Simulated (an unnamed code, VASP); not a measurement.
# Two plane-wave programs on NaAl2O3

```
Na Al O
1.0
     5.90457    0.00000    0.00000
    -2.95229    5.11351    0.00000
     0.00000    0.00000    4.02720
Na Al O
1 2 3
Direct
  0.00000 0.00000 0.50000
  0.33333 0.66667 0.50000
  0.66667 0.33333 0.50000
  0.50000 0.00000 0.50000
  0.00000 0.50000 0.50000
  0.50000 0.50000 0.50000
```

Alike in both runs: functional PBE; k mesh 4 × 4 × 5; occupations gaussian, width 0.2 eV; no spin polarisation.

The unnamed code relaxed the structure, and its values are those at the end. VASP's run is a single point on that final structure, the one shown.

```csv
,VASP,unnamed code
version,VASP 6.6.1,unnamed code
potentials or method,"VASP PAW PBE potentials, release 64 (Na_pv, Al, O)","scalar-relativistic, plane waves, PAW"
plane-wave cutoff (eV),520,420
valence electrons in the cell,31,33
```

```csv
,VASP,unnamed code,unnamed code less VASP
gap on the k mesh at the Fermi level (eV),none,none,-
pressure (GPa),0.1,0.0,-0.04
```

A gap of «none» marks a metal or a gap that the smearing closes. With one functional, cell and mesh, what is left measures potentials, basis and numerics. VASP's potentials hold 31 valence electrons a cell and the unnamed code's 33, so a difference there can come from the potentials and not from the codes.

Run times:

|  | unnamed code | VASP |
| --- | --- | --- |
| wall time | 43 s | not given |
| run on | 1 thread | 1 core |
| processor | Arm Neoverse N1 | AMD EPYC 9R45 (Zen 5) |
| launch command | `dft run input.yaml --threads 1 --pin off --max-ram 2560MiB --backend cpu --events-out ev --progress --plain --runs-dir out` | `mpirun -np 1 vasp_std > vasp.out` |

Each run was timed once on a shared host, so it is rough. The unnamed code's time covers its whole relaxation, of 11 steps. The unnamed code was a development build.
